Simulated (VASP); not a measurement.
A run of VASP 6.6.1 is set up as follows.

File INCAR:

```
SYSTEM = Ni
ALGO = Normal
EDIFF = 1E-6
ENCUT = 520
GGA = PS
ISIF = 2
ISMEAR = -1
ISPIN = 2
LASPH = .True.
LCHARG = .True.
LELF = .True.
LMAXMIX = 4
LORBIT = 11
LREAL = .False.
LVHAR = .True.
LWAVE = .False.
MAGMOM = 0.527 0.527
NBANDS = 21
NELM = 150
PREC = Accurate
SIGMA = 0.05
```

File KPOINTS:

```
k-points
0
Gamma
  13 13 13
  0 0 0
```

File POSCAR:

```
Ni
1.0
    0.0000000000      2.1895189929      2.1895189929
    2.1895189929      0.0000000000      2.1895189929
    2.1895189929      2.1895189929      0.0000000000
Ni
2
Direct
    0.0000000000      0.0000000000      0.0000000000
    0.5000000000      0.5000000000      0.5000000000
```

Potentials or basis: VASP PAW PBE potentials, release 64 (Ni).

Launch:

```sh
$ cat potpaw_PBE.64/Ni/POTCAR > POTCAR
$ mpirun -np 1 vasp_std > vasp.out
```

Q: Predict the site moments.

A: Ni +0.43 μB.

Q: What does it give for the pressure?

A: 30.2 GPa.

Q: Predict the net moment.

A: 0.86 μB per cell.

Caveat: the cell stands under pressure; the PAW data sets were made with another functional, which shifts forces and pressure a little.

The PBEsol single point behind this (2 atoms in its input) needed 29 s (wall time) on one MPI rank of Intel Xeon 6975P-C (Granite Rapids). The host was shared with other jobs.
